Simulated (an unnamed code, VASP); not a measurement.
**Two plane-wave programs on Be3CdO4**

```
CELL_PARAMETERS angstrom
2.64091 0.00000 0.00000
0.00000 2.49653 0.00000
0.00000 0.00000 10.50659
ATOMIC_POSITIONS crystal
Be 0.50000 0.00000 0.00000
Be 0.00000 0.00000 0.22694
Be 0.00000 0.00000 0.77306
Cd 0.50000 0.50000 0.50000
O 0.00000 0.50000 0.10920
O 0.00000 0.50000 0.89080
O 0.50000 0.50000 0.30217
O 0.50000 0.50000 0.69783
```

Change from the starting cell: species swapped into the AlCr3B4 type (Pmmm, No. 47).

Alike in both runs: functional PBE; k mesh 4 × 4 × 2; occupations gaussian, width 0.15 eV; no spin polarisation.

The unnamed code relaxed the structure, and its values are those at the end. VASP's run is a single point on that final structure, the one shown.

```csv
,VASP,unnamed code
version,VASP 6.6.1,unnamed code
potentials or method,"VASP PAW PBE potentials, release 64 (Be, Cd_sv_GW, O)","scalar-relativistic, plane waves, PAW"
plane-wave cutoff (eV),700,420
valence electrons in the cell,50,50
```

|  | VASP | unnamed code | unnamed code less VASP |
| --- | --- | --- | --- |
| gap on the k mesh at the Fermi level (eV) | none | none | - |
| pressure (GPa) | 0.0 | 0.2 | +0.13 |
| rms of the force components (eV/Å) | 0.009 | 0.016 | +0.0063 |

A gap of «none» marks a metal or a gap that the smearing closes.

The k mesh is coarse, so the values compare programs but aren't converged.

Cost of the runs:

|  | unnamed code | VASP |
| --- | --- | --- |
| wall time | 18 s | not given |
| run on | 1 thread | 1 core |
| processor | Intel Xeon 6975P-C (Granite Rapids) | Intel Xeon Platinum 8259CL (Skylake/Cascade Lake) |
| launch command | `dft run input.yaml --threads 1 --pin off --max-ram 2560MiB --backend cpu --events-out ev --progress --plain --runs-dir out` | `mpirun -np 1 vasp_std > vasp.out` |

Each time is that of a single run on a host shared with other jobs, which can slow it. The unnamed code's time covers its whole relaxation, of 13 steps. The unnamed code was a development build.
